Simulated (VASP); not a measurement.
Runs of VASP 6.6.1 on Rh. The structure is that of space group Fm-3m (No. 225), or close to it. The cells are those of the table. 

| task | level | potentials or basis | cell | cutoff (eV) | gap on the mesh (eV) | pressure (GPa) | relaxed volume (Å³/atom) |
| --- | --- | --- | --- | --- | --- | --- | --- |
| single point | LDA | VASP PAW LDA potentials, release 64 (Rh_pv) | a = 2.655 Å, angles 60.0°, 1 atom | 500 | none | (a) | - |
| relaxation of cell and atoms | LDA | VASP PAW LDA potentials, release 64 (Rh_pv) | relaxed from a = 2.689 Å, angles 60.0°, 1 atom | 500 | none | -0.1 | 13.26 |
| relaxation of cell and atoms | PBE | VASP PAW PBE potentials, release 64 (Rh_pv) | relaxed from a = 2.689 Å, angles 60.0°, 1 atom | 500 | none | 0.0 | 14.06 |
| single point | PBEsol | VASP PAW PBE potentials, release 64 (Rh_pv) | a = 2.673 Å, angles 60.0°, 1 atom | 500 | none | -0.1 | - |
| relaxation of cell and atoms | r2SCAN | VASP PAW PBE potentials, release 64 (Rh_pv) | relaxed from a = 2.689 Å, angles 60.0°, 1 atom | 550 | none | 0.0 | 13.77 |

Alike in all rows: no spin polarisation; k mesh 17 × 17 × 17; smearing fermi-dirac 0.05 eV.

Task: Estimate the missing entries.

Result: (a) 0.9.

Caveats: the PAW data sets were made with another functional, which shifts forces and pressure a little (at least some runs).

A k mesh can miss the band edges, and the runs leave out spin-orbit coupling on Rh.

A gap of «none» marks levels without a gap at the run's occupations.

Wall time of the runs: PBEsol single point, 22 s; LDA single point, 37 s; PBE cell relaxation, 45 s; LDA cell relaxation, 53 s; r2SCAN cell relaxation, 2 min. They ran on one MPI rank of various AMD EPYC and Intel Xeon processors. Launch command: `mpirun -np 1 vasp_std > vasp.out`. This isn't a like-for-like benchmark. The hosts were shared with other jobs.
